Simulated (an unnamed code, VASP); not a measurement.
**One calculation of TaN, two programs**

The input INCAR:

```
SYSTEM = TaN
  PREC = Accurate
  ENCUT = 700
  EDIFF = 1E-6
  ISMEAR = 0
  SIGMA = 0.1
  LREAL = .FALSE.
  LASPH = .TRUE.
  NELM = 120
  ALGO = Normal
  ISIF = 2
  LWAVE = .FALSE.
  LCHARG = .FALSE.
  NBANDS = 16
  GGA_COMPAT = .FALSE.
```

File KPOINTS:

```
Automatic mesh
0
G
  9 9 6
  0 0 0
```

File POSCAR:

```
TaN
1.0
    2.9300000000      0.0000000000      0.0000000000
   -1.4650000000      2.5374544000      0.0000000000
    0.0000000000      0.0000000000      2.8700000000
Ta N
1 1
Direct
    0.0000000000      0.0000000000      0.0000000000
    0.3333333000      0.6666667000      0.5000000000
```

Input for the unnamed code:

```yaml
crystal:
  lattice:
    - [2.93, 0.0, 0.0]
    - [-1.465, 2.5374544, 0.0]
    - [0.0, 0.0, 2.87]
  atoms:
    - { symbol: Ta, position: [0.0, 0.0, 0.0] }
    - { symbol: "N", position: [0.3333333, 0.6666667, 0.5] }
basis:
  ecutwfc: 420
kpoints:
  mp_grid: { grid: [9, 9, 6] }
hamiltonian:
  xc: lda
  pseudopotentials: { kind: paw, paw: { folder: soft_1 } }
scf:
  occupations: { method: gaussian, width: 0.1 }
output:
  forces: true
  stress: true
  eigenvalues: true
```

Alike in both runs: task single point; functional LDA; k mesh 9 × 9 × 6; occupations gaussian, width 0.1 eV; no spin polarisation.

|  | VASP | unnamed code |
| --- | --- | --- |
| version | VASP 6.6.1 | unnamed code |
| potentials or method | VASP PAW LDA potentials, release 64 (Ta_sv_GW, N) | scalar-relativistic, plane waves, PAW |
| plane-wave cutoff (eV) | 700 | 420 |
| valence electrons in the cell | 18 | 18 |

```tsv
	VASP	unnamed code	unnamed code less VASP
gap on the k mesh at the Fermi level (eV)	none	none	-
pressure (GPa)	-7.1	-8.2	-1.07
traceless stress, the component that is largest in VASP (GPa)	-0.31	-0.41	-0.096
```

The unnamed code warns that its potentials were made for another functional, while VASP's fit it. LDA's correlation is that of Perdew and Zunger in VASP and of Perdew and Wang (1992) in the unnamed code. A gap of «none» marks a metal or a gap that the smearing closes.

The k mesh is coarse, so the values compare programs but aren't converged. Spin-orbit coupling is off throughout.

Cost of the runs:

- unnamed code: 0.36 s of wall time on 4 threads of an Intel Xeon 6975P-C (Granite Rapids), started by `dft run input.yaml --threads 4 --pin off --max-ram 10240MiB --backend cpu --events-out ev --progress --plain --runs-dir out`.

Each time is that of a single run on a host shared with other jobs, which can slow it. A run may also have computed things that aren't shown. The unnamed code was a development build. These times show the scale of the cost.
